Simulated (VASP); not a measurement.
Set up this calculation in VASP 6.6.1, as the native input.

```
Task                   : electric field gradients
Functional             : PBEsol
Potentials or basis    : VASP PAW PBE potentials, release 64 (Mg, Se)
Cutoff                 : 520 eV
k mesh                 : 7 × 7 × 4
Occupations            : fermi-dirac, width 0.01 eV
Spin                   : no spin polarisation
Dipole correction      : no
Further INCAR settings : ALGO = Normal; EDIFF = 1e-08; NBANDS = 16
```

The structure of MgSe lies in POSCAR:

```
MgSe
1.0
    4.1370378691      0.0000000000      0.0000000000
   -2.0685189345      3.5827798910      0.0000000000
    0.0000000000      0.0000000000      6.8167178300
Mg Se
2 2
Direct
    0.6666666667      0.3333333333      0.4983122400
    0.3333333333      0.6666666667      0.9983122400
    0.6666666667      0.3333333333      0.8766877600
    0.3333333333      0.6666666667      0.3766877600
```

This cell differs from its parent crystal: equal xx and yy strain of -2 %.

One way to write it, as run:

INCAR

```
PREC = Accurate
ENCUT = 520
EDIFF = 1E-8
ISMEAR = -1
SIGMA = 0.01
LREAL = False
LASPH = True
NELM = 120
ALGO = Normal
ISIF = 2
LWAVE = False
LCHARG = False
GGA = PS
LEFG = True
NBANDS = 16
GGA_COMPAT = False
```

KPOINTS

```
Automatic mesh
0
Gamma
  7 7 4
```

Potentials or basis: VASP PAW PBE potentials, release 64 (Mg, Se).

Run with:

```sh
$ cat potpaw_PBE.64/Mg/POTCAR potpaw_PBE.64/Se/POTCAR > POTCAR
$ mpirun -np 1 vasp_std > vasp.out
```

Results of the run:

```
Pressure               : 1.8 GPa
Largest force          : 0.140 eV/Å
Band gap on the k mesh : 2.73 eV, direct
```

Caveat: the cell differs from its parent crystal (equal xx and yy strain of -2 %); without QUAD_EFG the Cq values of the log hold for a quadrupole moment of 1 mb, not for the nuclei; the PAW data sets were made with another functional, which shifts forces and pressure a little.

Run time: 48 s on 1 thread of Intel Xeon 6975P-C (shared host), peak memory 0.24 GiB.
